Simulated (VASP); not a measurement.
Write the native input for VASP 6.6.1 that does the following.

- Task: single point
- Functional: PBE
- Potentials or basis: VASP PAW PBE potentials, release 64 (Li_sv, Nb_sv, O)
- Cutoff: 520 eV
- k mesh: 6 × 6 × 6
- Occupations: gaussian, width 0.05 eV
- Spin: no spin polarisation
- Dipole correction: no
- Further INCAR settings: ALGO = Normal; EDIFF = 1e-06; NBANDS = 45

The structure of LiNbO3 lies in POSCAR:

```
LiNbO3
1.0
    2.6115578418      1.5077836230      4.5982666595
   -2.6115578418      1.5077836230      4.5982666595
    0.0000000000     -3.0155672459      4.5982666595
Li Nb O
2 2 6
Direct
    0.2503068055      0.2498465973      0.2498465973
    0.7503068055      0.7498465973      0.7498465973
    0.0011177394     -0.0025147019      0.0013969626
    0.5011177394      0.5013969626      0.4974852981
    0.1234752485      0.3888965717      0.7464115353
    0.7571769293      0.1180037979      0.3572525615
    0.3627240121      0.7464115353      0.1496478081
    0.8627240121      0.6496478081      0.2464115353
    0.2571769293      0.8572525615      0.6180037979
    0.6234752485      0.2464115353      0.8888965717
```

This cell differs from its parent crystal: mode 26 (493.0 1/cm) frozen in, largest displacement -0.100 Å.

One way to write it, as run:

INCAR

```
SYSTEM = LiNbO3
PREC = Accurate ; ENCUT = 520
EDIFF = 1E-6 ; ISMEAR = 0
SIGMA = 0.05 ; LREAL = .False.
LASPH = .True. ; NELM = 60
ALGO = Normal ; ISIF = 2
LWAVE = .False. ; LCHARG = .False.
GGA = PE ; NBANDS = 45
```

KPOINTS

```
Automatic mesh
0
Gamma
  6 6 6
  0 0 0
```

Potentials or basis: VASP PAW PBE potentials, release 64 (Li_sv, Nb_sv, O).

The run is started by

```bash
$ cat potpaw_PBE.64/Li_sv/POTCAR potpaw_PBE.64/Nb_sv/POTCAR potpaw_PBE.64/O/POTCAR > POTCAR
$ mpirun -np 1 vasp_std > vasp.out
```

Results of the run:

The largest force is 1.534 eV/Å and the band gap on the k mesh is 2.52 eV, indirect (least direct gap 2.67 eV).

Caveat: the cell differs from its parent crystal (mode 26 (493.0 1/cm) frozen in, largest displacement -0.100 Å); forces of over 1 eV/Å act on the atoms, so gaps and moduli don't describe the material at rest.

Wall time 4.6 min on 1 thread of Intel(R) Xeon(R) 6975P-C (Granite Rapids), on a shared host, peak memory 0.41 GiB.
